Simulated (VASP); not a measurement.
**WS2F: single point with PBE+D3(BJ)**

WS2F, a slab with vacuum:

```xyz
4
Lattice="3.1687 0.0000 0.0000 -1.5843 2.7442 0.0000 0.0000 0.0000 20.1857" Properties=species:S:1:pos:R:3 pbc="T T T"
W     0.0000    0.0000    5.5929
S     0.0000    1.8294    7.1857
S     1.5843    0.9147    4.0000
F     3.6968   -0.3049    8.4357
```

| Item | Value |
| --- | --- |
| Program | VASP 6.6.1 |
| Task | single point |
| Functional | PBE |
| Dispersion | D3(BJ) |
| Potentials or basis | VASP PAW PBE potentials, release 64 (W_sv, S, F) |
| Cutoff | 520 eV |
| k mesh | 9 × 9 × 1 |
| Occupations | gaussian, width 0.1 eV |
| Spin | collinear spin |
| Starting moments | [0.0, 0.0, 0.0, 1.0] μB |

```json
{
 "Largest force": "2.189 eV/Å",
 "Net moment": "0.00 μB per cell",
 "Valence electrons inside the program's atomic spheres": "W 12.01; S 3.59, 3.70; F 6.04",
 "Dispersion energy per atom": "-0.261 eV"
}
```

Forces in eV/Å, atoms in the order of the input:
```
W   -0.134  0.078 -0.878
S   -0.367  0.212 -1.459
S   -0.065  0.038  0.248
F    0.566 -0.327  2.090
```

Levels at points of the mesh, in eV from the Fermi level:
Spin up:
```
           k point  band 13  band 14  band 15  band 16  band 17  band 18  band 19  band 20
(0.00, 0.00, 0.00)    -3.77    -2.37    -0.75    -0.66    -0.63    -0.52     0.84     3.35
```
Spin down:
```csv
k point,band 12,band 13,band 14,band 15,band 16,band 17,band 18,band 19,band 20,band 21
"(0.00, 0.00, 0.00)",-3.93,-3.77,-2.37,-0.75,-0.66,-0.63,-0.52,0.84,3.35,4.11
```

It took 13 min on 1 thread of Intel Xeon 8259CL (shared host), peak memory 0.48 GiB.

Caveat: spin-orbit coupling is left out, which moves the levels of the heavy elements.
